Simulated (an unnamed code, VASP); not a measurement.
# One calculation of CuI, two programs

POSCAR

```
CuI
1.0
    4.1053934722      0.0000000000      0.0000000000
    0.0000000000      4.0551101069      0.0000000000
    0.0000000000      0.0000000000      6.3456837528
Cu I
2 2
Direct
    0.5000000000      0.5000000000     -0.0021961599
    0.0000000000      0.0000000000      0.0021961599
    0.5000000000      0.0000000000      0.2650469183
    0.0000000000      0.5000000000      0.7349530817
```

INCAR.step1

```
SYSTEM = CuI
PREC = Accurate
ENCUT = 520
EDIFF = 1E-5
ISMEAR = 0
SIGMA = 0.01
LREAL = .FALSE.
LASPH = .TRUE.
NELM = 80
ALGO = Normal
ISIF = 2
LWAVE = .TRUE.
GGA = PE
NBANDS = 26
KPAR = 2
```

INCAR.step2

```
SYSTEM = CuI
PREC = Accurate
ENCUT = 520
EDIFF = 1E-6
ISMEAR = 0
SIGMA = 0.01
LREAL = .FALSE.
LASPH = .TRUE.
NELM = 80
ALGO = Normal
ISIF = 2
LWAVE = .FALSE.
LCHARG = .TRUE.
GGA = PE
LHFCALC = .TRUE.
HFSCREEN = 0.2079
PRECFOCK = Normal
LVHAR = .TRUE.
ISTART = 1
NBANDS = 26
KPAR = 2
```

KPOINTS

```
regular mesh
0
G
  4 4 4
  0 0 0
```

Input for the unnamed code:

```yaml
crystal:
  lattice:
    - [4.1053934722, 0.0, 0.0]
    - [0.0, 4.0551101069, 0.0]
    - [0.0, 0.0, 6.3456837528]
  atoms:
    - { symbol: Cu, position: [0.5, 0.5, -0.0021961599] }
    - { symbol: Cu, position: [0.0, 0.0, 0.0021961599] }
    - { symbol: I, position: [0.5, 0.0, 0.2650469183] }
    - { symbol: I, position: [0.0, 0.5, 0.7349530817] }
kpoints:
  mp_grid: { grid: [4, 4, 4] }
  band_path:
    path:
      - [0.0, 0.0, 0.0]
      - [0.0, 0.5, 0.0]
      - [0.5, 0.5, 0.0]
      - [0.0, 0.0, 0.5]
      - [0.0, 0.5, 0.5]
      - [0.5, 0.5, 0.5]
    npoints: 1
hamiltonian:
  xc: hse06
scf:
  occupations: { method: fixed }
  n_extra_bands: 5
output:
  forces: true
  stress: true
  eigenvalues: true
```

Change from the starting cell: uniaxial_x strain +1.2%.

Alike in both runs: task single point; functional HSE06; k mesh 4 × 4 × 4; no spin polarisation.

```csv
,VASP,unnamed code
version,VASP 6.6.1,unnamed code
potentials or method,"VASP PAW PBE potentials, release 64 (Cu, I)","plane waves, PAW"
plane-wave cutoff (eV),520,420
occupations,"gaussian, width 0.01 eV",fixed
valence electrons in the cell,36,72
```

```csv
,VASP,unnamed code,unnamed code less VASP
gap on the k mesh at the Fermi level (eV),2.86,2.90,+0.047
pressure (GPa),1.9,2.1,+0.16
"traceless stress, the component that is largest in VASP (GPa)",0.53,0.54,+0.006
rms of the force components (eV/Å),0.021,0.022,+0.0012
```

Atom by atom the forces differ by 0.001 eV/Å (rms over components). VASP's potentials hold 36 valence electrons a cell and the unnamed code's 72, so a difference there can come from the potentials and not from the codes. The unnamed code's warnings: stress exchange threshold loose, stress scf threshold loose.

Neither program's run includes spin-orbit coupling.

Run times:

|  | unnamed code | VASP |
| --- | --- | --- |
| wall time | 95 s | not given |
| run on | 4 threads | 2 cores (one MPI rank each) |
| processor | Intel Xeon Platinum 8259CL (Skylake/Cascade Lake) | Intel Xeon Platinum 8488C (Sapphire Rapids) |
| launch command | `dft run input.yaml --threads 4 --pin off --max-ram 4608MiB --backend cpu --events-out ev --progress --plain --runs-dir out` | `mpirun -np 2 vasp_std > vasp.out` |

Each time is that of a single run on a shared host, so it is rough. A time includes anything else that the run computed. The unnamed code was a development build. These times show the scale of the cost.
